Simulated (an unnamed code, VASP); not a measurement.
Cu in VASP and in the unnamed code

The input INCAR:

```
SYSTEM = Cu
ALGO = Normal
EDIFF = 1E-6
EDIFFG = -0.01
ENCUT = 600
GGA = PE
IBRION = 2
ISIF = 3
ISMEAR = -1
LASPH = .TRUE.
LCHARG = .FALSE.
LREAL = .FALSE.
LWAVE = .FALSE.
NELM = 80
NSW = 80
PREC = Accurate
SIGMA = 0.1
```

Contents of KPOINTS:

```
k-points
0
G
  11 11 11
  0 0 0
```

File POSCAR:

```
Cu
1.0
    0.0000000000      2.5168736955      2.5168736955
    2.5168736955      0.0000000000      2.5168736955
    2.5168736955      2.5168736955      0.0000000000
Cu
2
Direct
    0.1250000000      0.1250000000      0.1250000000
    0.8750000000      0.8750000000      0.8750000000
```

Input for the unnamed code:

```yaml
crystal:
  lattice:
    - [0.0, 2.5168736955, 2.5168736955]
    - [2.5168736955, 0.0, 2.5168736955]
    - [2.5168736955, 2.5168736955, 0.0]
  atoms:
    - { symbol: Cu, position: [0.125, 0.125, 0.125] }
    - { symbol: Cu, position: [0.875, 0.875, 0.875] }
hamiltonian:
  xc: pbe
  pseudopotentials:
    kind: paw
    paw:
      Cu: "pseudopotentials/Cu.paw"
basis:
  ecutwfc: 420
  fft_grid_basis: typed
kpoints:
  mp_grid: { grid: [11, 11, 11], shift: [0, 0, 0] }
magnetization:
  spin_polarized: false
scf:
  occupations: { method: fermi_dirac, width: 0.1 }
relax:
  max_steps: 60
  f_tol: 0.01
  cell: {}
```

Alike in both runs: task relaxation of cell and atoms; functional PBE; k mesh 11 × 11 × 11; occupations fermi-dirac, width 0.1 eV; no spin polarisation.

|  | VASP | unnamed code |
| --- | --- | --- |
| version | VASP 6.6.1 | unnamed code |
| potentials or method | VASP PAW PBE potentials, release 64 (Cu), cutoff 600 eV | plane waves (420 eV) with PAW, scalar-relativistic |
| valence electrons in the cell | 22 | 38 |

|  | VASP | unnamed code | unnamed code less VASP |
| --- | --- | --- | --- |
| relaxed volume (Å³/atom) | 19.27 | 19.15 | -0.129 |
| relaxed cell length with the largest relative difference (Å) | 3.792 | 3.783 | -0.0085 |

VASP's potentials hold 22 valence electrons a cell and the unnamed code's 38, so a difference there can come from the potentials and not from the codes.

Noted on VASP's run: the volume moved by over 15 %.
